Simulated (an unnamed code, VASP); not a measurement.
## CdSe: VASP beside the unnamed code

```
Cd Se
1.0
     4.34202    0.00000    0.00000
     2.17101    3.76030    0.00000
     2.17101    1.25343    3.54524
Cd Se
1 1
Direct
  0.00000 0.00000 0.00000
  0.25000 0.25000 0.25000
```

Alike in both runs: functional rpbe exchange, lyp correlation; k mesh 8 × 8 × 8; no spin polarisation.

```csv
,VASP,unnamed code
version,VASP 6.6.1,unnamed code
potentials or method,"VASP PAW PBE potentials, release 64 (Cd, Se), cutoff 500 eV","all-electron LAPW, scalar-relativistic"
occupations,"gaussian, width 0.01 eV",fixed
task,single point,band structure
```

VASP gave:

| Item | Value |
| --- | --- |
| gap on the k mesh at the Fermi level (eV) | 0.63 |
| least direct gap on the mesh (eV) | 0.63 |
| pressure (GPa) | 6.2 |

**Question.** Estimate the unnamed code's values.

**Answer.** gap on the k mesh at the Fermi level (eV): 0.63; least direct gap on the mesh (eV): 0.63; pressure (GPa): 6.0.

VASP's potentials were made for PBE, not for rpbe exchange, lyp correlation. The unnamed code ran all-electron here, and VASP with PAW potentials.

Cost of the runs:

|  | VASP | unnamed code |
| --- | --- | --- |
| wall time | not given | 22 s |
| run on | 1 core | 1 thread |
| processor | Intel Xeon 6975P-C (Granite Rapids) | Arm Neoverse V1 |
| launch command | `mpirun -np 1 vasp_std > vasp.out` | `dft run input.yaml --threads 1 --pin off --max-ram 2560MiB --backend cpu --events-out ev --progress --plain --runs-dir out` |

Each time is that of a single run on a shared host, so it is rough. A run may also have computed things that aren't shown. The unnamed code was a development build. These times show the scale of the cost.
